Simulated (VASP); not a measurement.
Here is a VASP 6.6.1 calculation.

Contents of INCAR:

```
  ALGO = Normal
  EDIFF = 1E-6
  ENCUT = 500
  GGA = PE
  GGA_COMPAT = False
  ISIF = 2
  ISMEAR = 0
  LASPH = True
  LCHARG = False
  LREAL = False
  LWAVE = False
  NBANDS = 30
  NELM = 120
  PREC = Accurate
  SIGMA = 0.2
```

KPOINTS

```
k-points
0
Gamma
  4 4 2
```

Contents of POSCAR:

```
GaSb5P
1.0
    5.1514469732      0.0000000000      0.0000000000
    0.0000000000      5.1514469732      0.0000000000
    0.0000000000      0.0000000000      6.7926744032
Ga Sb P
1 5 1
Direct
    0.0000000000      0.0000000000      0.5000000000
    0.5000000000      0.5000000000      0.0000000000
    0.5000000000      0.0000000000      0.7375830253
    0.0000000000      0.5000000000      0.7375830253
    0.5000000000      0.0000000000      0.2624169747
    0.0000000000      0.5000000000      0.2624169747
    0.0000000000      0.0000000000      0.0000000000
```

Potentials or basis: VASP PAW PBE potentials, release 64 (Ga_d, Sb, P).

Launch:

```bash
$ cat potpaw_PBE.64/Ga_d/POTCAR potpaw_PBE.64/Sb/POTCAR potpaw_PBE.64/P/POTCAR > POTCAR
$ mpirun -np 1 vasp_std > vasp.out
```

(1) Estimate the largest force.

(2) Predict the pressure.

(3) Estimate the band gap on the k mesh.

## Answers

(1) 0.005 eV/Å.

(2) -0.1 GPa.

(3) zero (an odd number of electrons rules out a gap without spin polarisation).

Caveat: the k points lie up to 0.46 Å⁻¹ apart, too coarse for converged energies and pressures of a metal; spin-orbit coupling is left out, which moves the levels of the heavy elements; an odd number of electrons without spin polarisation forces a metal; a magnetic or distorted state may lie lower.

Run time: the PBE single point behind this (7 atoms in its input) took 75 s on one MPI rank of Intel Xeon 8481C. The host was shared with other jobs.
